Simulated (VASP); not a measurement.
# AlP in VASP: single point with PBE+D3(BJ)

Aim: the single point of AlP with PBE+D3(BJ).

All numbers are computed with VASP 6.6.1; they aren't measurements. Logs are shortened: lines on timing, memory, paths and dates and some standing lists are left out, and cuts for length are marked.

**1. The cell of the first run**

The cell holds a slab with vacuum, 4 atoms: a = 3.926 Å, b = 3.926 Å, c = 17.518 Å, α = 90.00°, β = 90.00°, γ = 120.00°.

**2. Single point, PBE+D3(BJ) (layers slid over each other)**

INCAR

```
SYSTEM = AlP
  PREC = Accurate
  ENCUT = 400
  EDIFF = 1E-6
  ISMEAR = 0
  SIGMA = 0.05
  LREAL = .False.
  LASPH = .True.
  NELM = 120
  ALGO = Normal
  ISIF = 2
  LWAVE = .False.
  LCHARG = .False.
  LDIPOL = .True.
  IDIPOL = 3
  DIPOL = 0.5 0.5 0.367
  GGA = PE
  IVDW = 12
  NBANDS = 16
  GGA_COMPAT = .False.
  NELMDL = -8
```

KPOINTS

```
regular mesh
0
Gamma
  9 9 1
  0 0 0
```

POSCAR

```
AlP
1.0
    3.9263056458      0.0000000000      0.0000000000
   -1.9631528229      3.4002804323      0.0000000000
    0.0000000000      0.0000000000     17.5175017991
Al P
2 2
Direct
    0.3333333333      0.6666666667      0.2573854966
    0.3333333333      1.0000000000      0.4776652456
    0.6666666667      0.3333333333      0.2568859448
    0.0000000000      1.3333333333      0.4771656938
```

Potentials or basis: VASP PAW PBE potentials, release 64 (Al, P).

Run with:

```
> cat potpaw_PBE.64/Al/POTCAR potpaw_PBE.64/P/POTCAR > POTCAR
> mpirun -np 1 vasp_std > vasp.out
```

OUTCAR:

```text
SYSTEM = AlP
   PREC = Accurate
   ENCUT = 400
   EDIFF = 1E-6
   ISMEAR = 0
   LREAL = .False.
   LASPH = .True.
   NELM = 120
   ISIF = 2
   GGA = PE
   IVDW = 12
   NELMDL = -8
 IVDW          = 12

 ion  position               nearest neighbor table
   1  0.333  0.667  0.257-   3 2.27   3 2.27   3 2.27
   2  0.333  0.000  0.478-   4 2.27   4 2.27   4 2.27
   3  0.667  0.333  0.257-   1 2.27   1 2.27   1 2.27
   4  0.000  0.333  0.477-   2 2.27   2 2.27   2 2.27

  LATTYP: Found a hexagonal cell.
 ALAT       =     3.9263056458
 C/A-ratio  =     4.4615736469

  Lattice vectors:

 A1 = (   3.9263056458,   0.0000000000,   0.0000000000)
 A2 = (  -1.9631528229,   3.4002804323,   0.0000000000)
 A3 = (   0.0000000000,   0.0000000000,  17.5175017991)

Analysis of symmetry for initial positions (statically):
=====================================================================
 Subroutine PRICEL returns:
 Original cell was already a primitive cell.

 Routine SETGRP: Setting up the symmetry group for a
 hexagonal supercell.

 Subroutine GETGRP returns: Found  1 space group operations
 (whereof  1 operations were pure point group operations)
 out of a pool of 24 trial point group operations.

The static configuration has the point symmetry C_1 .

Analysis of symmetry for dynamics (positions and initial velocities):
=====================================================================
 Subroutine PRICEL returns:
 Original cell was already a primitive cell.

 Routine SETGRP: Setting up the symmetry group for a
 hexagonal supercell.

 Subroutine GETGRP returns: Found  1 space group operations
 (whereof  1 operations were pure point group operations)
 out of a pool of 24 trial point group operations.

The dynamic configuration has the point symmetry C_1 .

 Subroutine INISYM returns: Found  1 space group operations
 (whereof  1 operations are pure point group operations),
 and found     1 'primitive' translations

----------------------------------------------------------------------------------------

                                     Primitive cell

  volume of cell :     233.8681

  direct lattice vectors                    reciprocal lattice vectors
     3.926305646  0.000000000  0.000000000     0.254692347  0.147046695  0.000000000
    -1.963152823  3.400280432  0.000000000     0.000000000  0.294093390  0.000000000
     0.000000000  0.000000000 17.517501799     0.000000000  0.000000000  0.057085766
[... 96 lines left out ...]
   POTIM  = 0.5000    time-step for ionic-motion
   TEBEG  =    0.0;   TEEND  =   0.0 temperature during run
   PSTRESS=    0.0 pullay stress
   NELECT =      16.0000    total number of electrons
   NUPDOWN=      -1.0000    fix difference up-down
   EMIN   =  10.00;   EMAX   =-10.00  energy-range for DOS
   EFERMI =   0.00;   METHOD = LEGACY
   ISMEAR =     0;   SIGMA  =   0.05  broadening in eV -4-tet -1-fermi 0-gaus
   EFERMI_NEDOS =   21; number of points for ismear=-14 and -15
   IALGO  =     38    algorithm
   IMIX   =      4    mixing-type and parameters
     AMIX     =   0.40;   BMIX     =  1.00
     AMIX_MAG =   1.60;   BMIX_MAG =  1.00
  volume/ion in A,a.u.               =      58.47       394.55
  Fermi-wavevector in a.u.,A,eV,Ry     =   0.669563  1.265290  6.099682  0.448314
  Thomas-Fermi vector in A             =   1.744815
   LORBIT       =      0    0 simple, 1 ext, 2 COOP (PROOUT), +10 PAW based schemes
   GGA     = PE    functional components
   LHFCALC =     F    Hartree Fock is set to
   AEXX    =    0.0000 exact exchange contribution
   IVDW    =    12    specifies the selected vdW correction
   LEPSILON=     F    determine dielectric tensor
   LRPA    =     F    only Hartree local field effects (RPA)
 non-spin polarized calculation
 Gauss-broadening in eV      SIGMA  =   0.05
  energy-cutoff  :      400.00
  volume of cell :      233.87
 maximum number of plane-waves:      4281
 NGX is ok and might be reduce to    28
   NGX = 13   NGY = 13   NGZ = 57

 number of electron      16.0000001 magnetization

 dipolmoment           0.000000      0.000000     -0.003497 electrons x Angstroem

 Free energy of the ion-electron system (eV)
  ---------------------------------------------------
  ext. energy  EPLUGINS =         0.00000000
  ---------------------------------------------------
  free energy    TOTEN  =       -18.65936231 eV

  energy without entropy =      -18.65936231  energy(sigma->0) =      -18.65936231

 E-fermi :  -1.4149     XC(G=0):  -4.1481

 val. band max:       -1.6336878793   @ k =  -0.2222  -0.4444   0.0000
 cond. band min:      -0.0242789562   @ k =  -0.1111  -0.4444   0.0000
 fundamental gap:      1.6094089231
 Fermi energy:        -1.4148873536

 k-point     1 :       0.0000    0.0000    0.0000
  band No.  band energies     occupation
      1     -12.6099      2.00000
      2     -12.4055      2.00000
      3      -4.4549      2.00000
      4      -3.1301      2.00000
      5      -2.8633      2.00000
      6      -2.8505      2.00000
[... 433 lines left out ...]
      3      -6.8325      2.00000
      4      -6.5993      2.00000
      5      -4.2263      2.00000
      6      -4.1255      2.00000
[... 8 lines left out ...]
     15       4.9105      0.00000
     16       5.3268      0.00000

 [... further k-points ...]

------------------------ aborting loop because EDIFF is reached ----------------------------------------

 vacuum level on the upper side and lower side of the slab       (xc-potential included)        -0.145        -0.101

 Edisp (eV)   -0.70526

 E8    (eV) :    -0.3011

  FORCE on cell =-STRESS in cart. coord.  units (eV):
  Direction    XX          YY          ZZ          XY          YZ          ZX
  --------------------------------------------------------------------------------------
  -------------------------------------------------------------------------------------
  Total       0.08768    -0.37383    -0.27761     0.06790     0.25406     0.40863
  in kB       0.60067    -2.56103    -1.90182     0.46517     1.74047     2.79945
  external pressure =       -1.29 kB  Pullay stress =        0.00 kB

 VOLUME and BASIS-vectors are now :
 -----------------------------------------------------------------------------
  energy-cutoff  :      400.00
  volume of cell :      233.87
      direct lattice vectors                 reciprocal lattice vectors
     3.926305646  0.000000000  0.000000000     0.254692347  0.147046695  0.000000000
    -1.963152823  3.400280432  0.000000000     0.000000000  0.294093390  0.000000000
     0.000000000  0.000000000 17.517501799     0.000000000  0.000000000  0.057085766

 POSITION                                       TOTAL-FORCE (eV/Angst)
 -----------------------------------------------------------------------------------
     -0.00000      2.26685      4.50875         0.034680     -0.039310      0.098950
      1.30877      0.00000      8.36750        -0.035165      0.038769     -0.098733
      1.96315      1.13343      4.50000        -0.140559     -0.026625     -0.032136
     -0.65438      1.13343      8.35875         0.141044      0.027166      0.031919
 -----------------------------------------------------------------------------------
    total drift:                               -0.000061      0.000098     -0.000118

  FREE ENERGIE OF THE ION-ELECTRON SYSTEM (eV)
  ---------------------------------------------------
  free  energy   TOTEN  =       -19.3646222297 eV

  energy  without entropy=      -19.3646222297  energy(sigma->0) =      -19.36462223

 vacuum level on the upper side and lower side of the slab         3.377         3.424
```

Wall time 4.5 min (1 thread of Intel Xeon 8481C, shared host); peak memory 0.33 GiB.

Results:

- Free energy: -19.3646 eV
- Largest force: 0.147 eV/Å
- Band gap on the k mesh: 1.61 eV (least direct gap 1.64 eV)
- Dispersion energy per atom: -0.176 eV

Forces on the atoms (eV/Å):
```
Al   0.035 -0.039  0.099
Al  -0.035  0.039 -0.099
P   -0.141 -0.027 -0.032
P    0.141  0.027  0.032
```

Levels at points of the mesh, in eV from the valence-band top:
```tsv
k point	band 6	band 7	band 8	band 9	band 10	band 11
(0.00, 0.00, 0.00)	-1.22	-1.17	-1.15	1.95	2.47	4.21
```

Caveat: the cell differs from its parent crystal (layers slid over each other).
